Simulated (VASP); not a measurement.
Write the native input for VASP 6.6.1 that does the following.

```yaml
Task: single point
Functional: PBE
Potentials_or_basis: VASP PAW PBE potentials, release 64 (C)
Cutoff: 520 eV
k_mesh: 15 × 15 × 15
Occupations: fermi-dirac, width 0.03 eV
Spin: no spin polarisation
Dipole_correction: no
Further_INCAR_settings: ALGO = Normal; EDIFF = 1e-07; NBANDS = 8
```

The structure of C lies in POSCAR:

```
C
1.0
    1.8465857336      0.0000000000      0.0000000000
    0.0000000000      1.8465857336      0.0000000000
    0.0000000000      0.0000000000      1.7755632054
C
1
Direct
    0.0000000000      0.0000000000      0.0000000000
```

This cell differs from its parent crystal: x and y stretched by +4 %, z held.

These files were run (other wordings do the same):

INCAR

```
SYSTEM = C
PREC = Accurate
ENCUT = 520
EDIFF = 1E-7
ISMEAR = -1
SIGMA = 0.03
LREAL = .False.
LASPH = .True.
NELM = 100
ALGO = Normal
ISIF = 2
LWAVE = .False.
LCHARG = .False.
GGA = PE
NBANDS = 8
```

KPOINTS

```
regular mesh
0
Gamma
  15 15 15
  0 0 0
```

Potentials or basis: VASP PAW PBE potentials, release 64 (C).

Launch:

```sh
$ cat potpaw_PBE.64/C/POTCAR > POTCAR
$ mpirun -np 1 vasp_std > vasp.out
```

It gave:

```yaml
Pressure: -22.5 GPa
Band_gap_on_the_k_mesh: zero (band 2 reaches 17.71 eV, above the bottom of band 3 at 6.28 eV)
```

Caveat: the cell differs from its parent crystal (x and y stretched by +4 %, z held).

It took 7.3 s on 1 thread of Intel Xeon 8259CL (shared host), peak memory 0.11 GiB.
